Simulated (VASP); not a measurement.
## ZrS2: single point with r2SCAN

ZrS2:

```xyz
3
Lattice="3.6744 0.0000 0.0000 -1.8372 3.3081 0.0000 0.0000 0.0000 5.8571" Properties=species:S:1:pos:R:3 pbc="T T T"
Zr    0.0000    0.0000    0.0000
S     1.8372    1.1172    4.4472
S     0.0000    2.1909    1.4099
```

This cell differs from its parent crystal: uniaxial y strain +4.0%.

- Program: VASP 6.6.1
- Task: single point
- Functional: r2SCAN
- Potentials or basis: VASP PAW PBE potentials, release 64 (Zr_sv, S)
- Cutoff: 550 eV
- k mesh: 12 × 12 × 4
- Occupations: gaussian, width 0.01 eV
- Spin: no spin polarisation
- Dipole correction: no
- Further INCAR settings: ALGO = Normal; EDIFF = 1e-06; NBANDS = 19

| Item | Value |
| --- | --- |
| Pressure | -1.3 GPa |
| Largest force | 0.034 eV/Å |
| Band gap on the k mesh | 1.24 eV (least direct gap 1.59 eV) |

Forces on the atoms (eV/Å):
```
Zr   0.000  0.000  0.000
S    0.000  0.000  0.034
S    0.000  0.000 -0.034
```

Stress tensor (GPa, compression positive):
```
-0.18  0.00  0.00
 0.00 -4.39 -0.08
 0.00 -0.08  0.57
```

Levels at points of the mesh, in eV from the valence-band top:
| k point | band 8 | band 9 | band 10 | band 11 | band 12 | band 13 | band 14 | band 15 | band 16 | band 17 |
| --- | --- | --- | --- | --- | --- | --- | --- | --- | --- | --- |
| (0.00, 0.00, 0.00) | -3.22 | -3.01 | -0.43 | -0.21 | -0.01 | 1.58 | 1.84 | 2.74 | 5.10 | 5.19 |
| (0.50, 0.00, 0.00) | -2.77 | -2.66 | -2.46 | -1.82 | -1.58 | 1.42 | 3.19 | 3.66 | 5.76 | 6.17 |
| (0.00, 0.50, 0.00) | -2.71 | -2.54 | -2.40 | -1.98 | -1.32 | 1.43 | 3.26 | 3.42 | 5.80 | 5.93 |
| (0.00, 0.00, 0.50) | -3.18 | -2.97 | -1.73 | -0.55 | -0.35 | 1.54 | 1.81 | 2.99 | 5.47 | 5.56 |
| (0.50, 0.00, 0.50) | -3.30 | -2.92 | -2.25 | -1.32 | -0.82 | 1.33 | 3.19 | 3.66 | 5.36 | 6.18 |
| (0.00, 0.50, 0.50) | -3.34 | -2.69 | -2.22 | -1.07 | -0.89 | 1.24 | 3.24 | 3.44 | 5.37 | 6.23 |

It took 8.4 min on 1 thread of Oxide Virtual Turin-like Processor (shared host), peak memory 0.33 GiB.

Caveat: the cell differs from its parent crystal (uniaxial y strain +4.0%); the PAW data sets were made with another functional, which shifts forces and pressure a little. A k mesh can miss the band edges.
